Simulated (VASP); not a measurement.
Mg2Si3:

```
CELL_PARAMETERS angstrom
4.50728 0.00000 0.00000
-2.25364 3.90342 0.00000
0.00000 0.00000 5.44213
ATOMIC_POSITIONS crystal
Mg 0.33333 0.66667 0.13800
Mg 0.66667 0.33333 0.86200
Si 0.00000 0.00000 0.00000
Si 0.33333 0.66667 0.62500
Si 0.66667 0.33333 0.37500
```

```yaml
Program: VASP 6.6.1
Task: relaxation of cell and atoms
Functional: PBE
Potentials_or_basis: VASP PAW PBE potentials, release 64 (Mg, Si)
Cutoff: 600 eV
k_mesh: 12 × 12 × 8
Occupations: gaussian, width 0.1 eV
Spin: no spin polarisation
```

At the start: pressure -0.2 GPa; volume 19.15 Å³/atom.

Task: Where does the relaxation end?

Result: Over 30 steps the energy falls by 227.7 meV/atom and the volume is 19.98 Å³/atom (+4.3 %); space group P-3m1 (No. 164, to 0.1 Å) before and after.

The path:
```csv
step,energy change (eV),largest force (eV/Å),pressure (GPa),volume (Å³)
1,0.0000,0.2437,-0.16,95.75
2,-0.0358,0.2468,-0.12,95.46
3,-0.0862,0.4218,0.57,94.45
4,-0.0897,0.5143,0.82,94.11
5,-0.1238,0.4412,0.33,94.97
6,-0.1920,0.2442,-0.82,97.52
7,-0.2233,0.8752,-2.11,102.36
8,-0.2304,0.8821,-2.16,102.53
9,-0.2527,0.9055,-2.28,103.01
10,-0.2970,0.9654,-2.48,103.94
11,-0.3738,1.0706,-2.73,105.60
12,-0.4274,1.4126,-2.43,108.21
13,-0.5307,1.4208,-2.27,108.63
14,-0.5383,1.6276,-1.95,108.74
15,-0.5413,1.5520,-2.11,108.72
16,-0.6616,1.4458,-2.01,107.64
17,-0.9511,0.9478,-1.49,104.43
18,-1.0608,0.7334,0.48,98.21
19,-1.1025,0.0762,-0.38,100.42
20,-1.1028,0.1226,-0.32,100.25
21,-1.1135,0.0697,-0.14,100.06
22,-1.1297,0.1249,0.46,99.45
23,-1.1300,0.1630,0.57,99.34
24,-1.1344,0.0993,-0.03,100.15
25,-1.1347,0.1046,-0.22,100.43
26,-1.1361,0.0880,-0.14,100.24
27,-1.1380,0.0439,0.06,99.77
28,-1.1380,0.0518,0.10,99.70
29,-1.1384,0.0133,0.03,99.87
30,-1.1384,0.0069,0.02,99.90
```

Final structure:
```xyz
5
Lattice="3.6851 0.0000 0.0000 -1.8426 3.1914 0.0000 0.0000 0.0000 8.4941" Properties=species:S:1:pos:R:3 pbc="T T T"
Mg    0.0000    2.1276    1.8086
Mg    1.8426    1.0638    6.6855
Si    0.0000    0.0000    0.0000
Si    0.0000    2.1276    4.7433
Si    1.8426    1.0638    3.7508
```

Caveat: a cell axis changed by over 15 % at a fixed basis, so the end point is rough.

The PBE cell relaxation behind this (5 atoms in its input) needed 68 min of wall time on one MPI rank of Intel Xeon 8259CL. Command: `mpirun -np 1 vasp_std > vasp.out`. The host was shared with other jobs.
